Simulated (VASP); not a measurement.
The system is Al3Ge2As3 (an interface model).

```
CELL_PARAMETERS angstrom
2.83705 -2.83705 0.00000
0.00000 0.00000 5.67410
-5.67475 -5.67475 0.00000
ATOMIC_POSITIONS crystal
Ge 0.99657 0.99884 0.99968
Ge 0.49741 0.74884 0.00552
As 0.99379 0.24963 0.74912
As 0.99510 0.24627 0.25464
As 0.49639 0.75431 0.49866
Al 0.99140 0.99791 0.49695
Al 0.49536 0.49515 0.74933
Al 0.50038 0.50162 0.25127
```

Base run:

```yaml
Program: VASP 6.6.1
Functional: PBEsol
Potentials_or_basis: VASP PAW PBE potentials, release 64 (Ge_d, As, Al)
Cutoff: 520 eV
k_mesh: 4 × 3 × 2
Occupations: fermi-dirac, width 0.05 eV
Spin: no spin polarisation
```

Its results: band gap on the k mesh 0.50 eV, direct; pressure 0.9 GPa; largest force 0.768 eV/Å.

Problem. The run is repeated on the same cell with these changes: further incar settings from ALGO = Normal; EDIFF = 1e-06; NBANDS = 36 to ALGO = Normal; EDIFF = 1e-07; NBANDS = 36; dispersion from none to D3(BJ). What comes out?

Solution. Band gap on the k mesh 0.50 eV, direct; pressure -1.0 GPa; largest force 0.767 eV/Å.

Caveats: the PAW data sets were made with another functional, which shifts forces and pressure a little; three body term missing (some runs).

A k mesh can miss the band edges.

Wall-clock times with 8 atoms in the input: PBEsol single point, 2.9 min; PBEsol+D3(BJ) single point, 2.9 min. They ran on one MPI rank of AMD EPYC 7R13. Launch command: `mpirun -np 1 vasp_std > vasp.out`. This isn't a like-for-like benchmark. The hosts were shared with other jobs.
